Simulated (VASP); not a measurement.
Input of a VASP 6.6.1 run:

File INCAR:

```
SYSTEM = ZnCd2S3
PREC     = Accurate       ! precision mode
ENCUT    = 520            ! plane-wave cutoff, eV
EDIFF    = 1E-6           ! SCF threshold, eV
ISMEAR   = 0              ! smearing method
SIGMA    = 0.1            ! smearing width, eV
LREAL    = .FALSE.        ! projectors in reciprocal space
LASPH    = .TRUE.         ! aspherical terms in the spheres
NELM     = 80             ! most SCF steps
ALGO     = Normal         ! electronic algorithm
ISIF     = 2              ! what is computed and relaxed
LWAVE    = .FALSE.        ! write WAVECAR
LCHARG   = .FALSE.        ! write CHGCAR
GGA      = PE             ! functional
NBANDS   = 66             ! bands
```

File KPOINTS:

```
regular mesh
0
G
  6 6 1
  0 0 0
```

Contents of POSCAR:

```
ZnCd2S3
1.0
    3.9751786900      0.0000000000      0.0000000000
   -1.9875893500      3.4426057300      0.0000000000
    0.0000000000      0.0000000000     19.5076862300
Zn Cd S
2 4 6
Direct
    0.3333333300      0.6666666700      0.0000000000
    0.6666666700      0.3333333300      0.5000000000
    0.3333333300      0.6666666700      0.3333333300
    0.3333333300      0.6666666700      0.6666666700
    0.6666666700      0.3333333300      0.1666666700
    0.6666666700      0.3333333300      0.8333333300
    0.3333333300      0.6666666700      0.1283333300
    0.3333333300      0.6666666700      0.4616666600
    0.3333333300      0.6666666700      0.7950000000
    0.6666666700      0.3333333300      0.2950000000
    0.6666666700      0.3333333300      0.6283333300
    0.6666666700      0.3333333300      0.9616666600
```

Potentials or basis: VASP PAW PBE potentials, release 64 (Zn, Cd, S).

The run is started by

```console
$ cat potpaw_PBE.64/Zn/POTCAR potpaw_PBE.64/Cd/POTCAR potpaw_PBE.64/S/POTCAR > POTCAR
$ mpirun -np 1 vasp_std > vasp.out
```

Problem. Predict the largest force.

Solution. 1.570 eV/Å.

Problem. Predict the pressure.

Solution. 6.8 GPa.

Stress tensor (GPa, compression positive):
```
7.87 0.00 0.00
0.00 7.87 0.00
0.00 0.00 4.53
```

Caveat: the cell stands under pressure; forces of over 1 eV/Å act on the atoms, so gaps and moduli don't describe the material at rest.

The PBE single point behind this (12 atoms in its input) took 4.3 min of wall time on one MPI rank of virtual AMD Turin. The host was shared, so the time is rough.
